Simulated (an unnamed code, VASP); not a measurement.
This is a calculation of Hf2N for the unnamed code.

The input input:

```
crystal:
  lattice:
    - [0.0, 3.08652, 3.08652]
    - [3.08652, 0.0, 3.08652]
    - [3.08652, 3.08652, 0.0]
  atoms:
    - { symbol: Hf, position: [0.25, 0.25, 0.25] }
    - { symbol: Hf, position: [0.0, 0.0, 0.0] }
    - { symbol: "N", position: [0.75, 0.75, 0.75] }
hamiltonian:
  xc: { exchange: pbe, correlation: pbe, exx: { coeff: 0.2, omega: 0.2 } }
  pseudopotentials: { kind: paw }
kpoints:
  mp_grid: { grid: [4, 4, 4] }
scf:
  occupations: { method: fermi_dirac, width: 0.05 }
output:
  forces: true
  stress: true
  eigenvalues: true
```

Question: Translate it to VASP 6.6.1. Potentials there: VASP PAW PBE potentials, release 64 (Hf_pv, N).

Answer: As run (the cutoff follows the program's own potentials):

File POSCAR:

```
Hf2N
1.0
    0.0000000000      3.0865200000      3.0865200000
    3.0865200000      0.0000000000      3.0865200000
    3.0865200000      3.0865200000      0.0000000000
Hf N
2 1
Direct
    0.2500000000      0.2500000000      0.2500000000
    0.0000000000      0.0000000000      0.0000000000
    0.7500000000      0.7500000000      0.7500000000
```

INCAR.step1

```
SYSTEM = Hf2N
  ALGO = Normal
  EDIFF = 1E-5
  ENCUT = 520
  GGA = PE
  ISIF = 2
  ISMEAR = -1
  LASPH = .True.
  LREAL = .False.
  LWAVE = .True.
  NBANDS = 20
  NELM = 60
  PREC = Accurate
  SIGMA = 0.05
```

File INCAR.step2:

```
SYSTEM = Hf2N
  AEXX = 0.2
  ALGO = Normal
  EDIFF = 1E-6
  ENCUT = 520
  GGA = PE
  HFSCREEN = 0.2
  ISIF = 2
  ISMEAR = -1
  ISTART = 1
  LASPH = .True.
  LCHARG = .True.
  LELF = .True.
  LHFCALC = .True.
  LREAL = .False.
  LVHAR = .True.
  LWAVE = .False.
  NBANDS = 20
  NELM = 60
  PREC = Accurate
  PRECFOCK = Normal
  SIGMA = 0.05
```

Contents of KPOINTS:

```
k-points
0
Gamma
  4 4 4
  0 0 0
```

Potentials or basis: VASP PAW PBE potentials, release 64 (Hf_pv, N).

Command:

```bash
$ cat potpaw_PBE.64/Hf_pv/POTCAR potpaw_PBE.64/N/POTCAR > POTCAR
$ cp INCAR.step1 INCAR
$ mpirun -np 1 vasp_std > vasp.out
$ cp INCAR.step2 INCAR
$ mpirun -np 1 vasp_std > vasp.out
```

Both were run:

|  | VASP | unnamed code | unnamed code less VASP |
| --- | --- | --- | --- |
| gap on the k mesh at the Fermi level (eV) | none | none | - |
| pressure (GPa) | -2.2 | -0.9 | +1.32 |

VASP's potentials were made for PBE, not for PBE-based screened hybrid. A gap of «none» marks a metal or a gap that the smearing closes. With one functional, cell and mesh, what is left measures potentials, basis and numerics. VASP's potentials hold 25 valence electrons a cell and the unnamed code's 57, so a difference there can come from the potentials and not from the codes.

The k mesh is coarse, so the values compare programs but aren't converged. Spin-orbit coupling is off throughout.

Cost of the runs:

|  | unnamed code | VASP |
| --- | --- | --- |
| wall time | 19 s | not given |
| run on | 2 threads | 1 core |
| processor | AMD EPYC 7R13 (Zen 3) | Intel Xeon Platinum 8488C (Sapphire Rapids) |
| GPUs | 1 NVIDIA H100 GPU | none |
| launch command | not recorded | `mpirun -np 1 vasp_std > vasp.out` |

Each time is that of a single run on a host shared with other jobs, which can slow it. A run may also have computed things that aren't shown. The unnamed code was a development build. These times show the scale of the cost.
